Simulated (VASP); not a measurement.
Input of a VASP 6.6.1 run:

The input INCAR:

```
SYSTEM = Al
ALGO = Fast
EDIFF = 1E-7
ENCUT = 520
GGA = PS
ISIF = 2
ISMEAR = 0
IVDW = 12
LASPH = .TRUE.
LCHARG = .TRUE.
LELF = .TRUE.
LREAL = .FALSE.
LVHAR = .TRUE.
LWAVE = .FALSE.
NBANDS = 22
NELM = 60
PREC = Accurate
SIGMA = 0.15
```

KPOINTS

```
k-points
0
G
  14 14 14
  0 0 0
```

POSCAR

```
Al
1.0
   -3.9625552280      3.9625552280      0.0000000000
   -3.9625552280      0.0000000000      3.9625552280
    0.0000000000      3.9625552280      3.9625552280
Al
8
Direct
   -0.0084162865      0.0084162865     -0.0084162865
    0.5000000000      0.0000000000      0.0000000000
    0.0000000000      0.5000000000      0.0000000000
    0.0000000000      0.0000000000      0.5000000000
    0.5000000000      0.5000000000      0.0000000000
    0.5000000000      0.0000000000      0.5000000000
    0.0000000000      0.5000000000      0.5000000000
    0.5000000000      0.5000000000      0.5000000000
```

Potentials or basis: VASP PAW PBE potentials, release 64 (Al).

The run is started by

```sh
$ cat potpaw_PBE.64/Al/POTCAR > POTCAR
$ mpirun -np 1 vasp_std > vasp.out
```

Problem. Predict the largest force.

Solution. 0.374 eV/Å.

Problem. Predict the pressure.

Solution. 0.1 GPa.

Problem. What does it give for the dispersion energy per atom?

Solution. -0.337 eV.

Problem. What does it give for the band gap on the k mesh?

Solution. Zero (bands 12 and 13 overlap by 2.86 eV).

Forces in eV/Å, atoms in the order of the input:
```
Al   0.000  0.374  0.000
Al   0.112 -0.100  0.000
Al   0.000  0.019  0.000
Al   0.000 -0.100 -0.112
Al   0.000 -0.100  0.112
Al   0.000  0.019  0.000
Al  -0.112 -0.100  0.000
Al   0.000 -0.012  0.000
```

Caveat: the cell differs from its parent crystal (atom 1 (Al) moved -0.067 Å along Cartesian [0 1 0]); the PAW data sets were made with another functional, which shifts forces and pressure a little.

Cost: the PBEsol+D3(BJ) single point behind this (8 atoms in its input) took 24 min of wall time on one MPI rank of Intel Xeon 8259CL. The host was shared, so the time is rough.
